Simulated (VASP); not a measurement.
Crystal: TmI4.

```
Tm I
1.0
     4.54876   -5.12545    0.00000
     4.54876    5.12545    0.00000
     0.00000    0.00000    5.26148
Tm I
1 4
Direct
  0.50000 0.50000 0.50000
  0.88610 0.24208 0.22333
  0.11390 0.75792 0.22333
  0.75792 0.11390 0.77667
  0.24208 0.88610 0.77667
```

The cell was generated, and may not be a known phase.

```yaml
Program: VASP 6.6.1
Task: relaxation of cell and atoms
Functional: PBE
Potentials_or_basis: VASP PAW PBE potentials, release 64 (Tm_3, I), 4f in core
Cutoff: 500 eV
k_mesh: 3 × 3 × 3
Occupations: gaussian, width 0.2 eV
Spin: no spin polarisation
```

At the start: pressure 4.0 GPa; volume 49.07 Å³/atom.

**Question.** How do energy, volume and symmetry change on relaxing?

**Answer.** Over 28 steps the energy falls by 1449.8 meV/atom and the volume is 65.79 Å³/atom (+34.1 %); space group C222 (No. 21, to 0.1 Å) before and after.

Step by step:
| step | energy change (eV) | largest force (eV/Å) | pressure (GPa) | volume (Å³) |
| --- | --- | --- | --- | --- |
| 1 | 0.0000 | 2.6936 | 3.96 | 245.34 |
| 2 | -2.1930 | 1.0746 | -1.93 | 288.19 |
| 3 | -2.4468 | 1.1632 | -2.46 | 300.15 |
| 4 | -2.8336 | 1.2614 | -2.90 | 323.89 |
| 5 | -5.9036 | 1.0827 | -0.28 | 286.36 |
| 6 | -6.0986 | 0.9645 | 1.14 | 277.07 |
| 7 | -6.1020 | 0.9527 | 1.79 | 273.45 |
| 8 | -6.5871 | 0.5315 | 1.27 | 295.90 |
| 9 | -6.9175 | 0.3799 | 0.88 | 328.66 |
| 10 | -7.0021 | 0.3286 | 0.21 | 391.01 |
| 11 | -7.0605 | 0.2119 | -0.34 | 402.77 |
| 12 | -7.0628 | 0.2440 | -0.45 | 405.47 |
| 13 | -7.0982 | 0.1945 | -0.38 | 402.55 |
| 14 | -7.1593 | 0.1045 | -0.22 | 394.37 |
| 15 | -7.1924 | 0.1006 | -0.04 | 375.26 |
| 16 | -7.1926 | 0.0995 | -0.04 | 376.22 |
| 17 | -7.1967 | 0.0856 | -0.07 | 374.29 |
| 18 | -7.2079 | 0.0500 | -0.14 | 368.54 |
| 19 | -7.2246 | 0.0695 | -0.29 | 357.20 |
| 20 | -7.2238 | 0.2605 | -0.51 | 335.20 |
| 21 | -7.2314 | 0.1271 | -0.37 | 348.75 |
| 22 | -7.2335 | 0.1195 | -0.35 | 347.34 |
| 23 | -7.2390 | 0.0986 | -0.29 | 343.16 |
| 24 | -7.2464 | 0.0718 | -0.16 | 334.88 |
| 25 | -7.2423 | 0.1319 | 0.17 | 318.71 |
| 26 | -7.2482 | 0.0752 | -0.06 | 329.65 |
| 27 | -7.2483 | 0.0773 | -0.05 | 328.95 |
| 28 | -7.2492 | 0.0746 | -0.04 | 328.96 |

Final structure:
```
CELL_PARAMETERS angstrom
6.86905 -3.13857 0.00000
6.86905 3.13857 0.00000
0.00000 0.00000 7.62926
ATOMIC_POSITIONS crystal
Tm 0.50000 0.50000 0.50000
I 0.88843 0.34530 0.28570
I 0.11157 0.65470 0.28570
I 0.65470 0.11157 0.71430
I 0.34530 0.88843 0.71430
```

Caveat: the k points lie up to 0.37 Å⁻¹ apart in the final cell, too coarse for converged energies and pressures of a metal; the volume moved by over 15 % at a fixed basis, so the end points are rough; this functional lacks dispersion, which binds layers or chains, so the pressure and a relaxed spacing across them are unreliable; an odd number of electrons without spin polarisation forces a metal; a magnetic or distorted state may lie lower; the run has no spin polarisation; the relaxation stopped at a loose force limit of 0.08 eV/Å, so its end isn't a converged minimum.

The PBE cell relaxation behind this (5 atoms in its input) needed 11 min on one MPI rank of AMD EPYC 9R45 (Zen 5). Launch command: `mpirun -np 1 vasp_std > vasp.out`. The host was shared, so the time is rough.
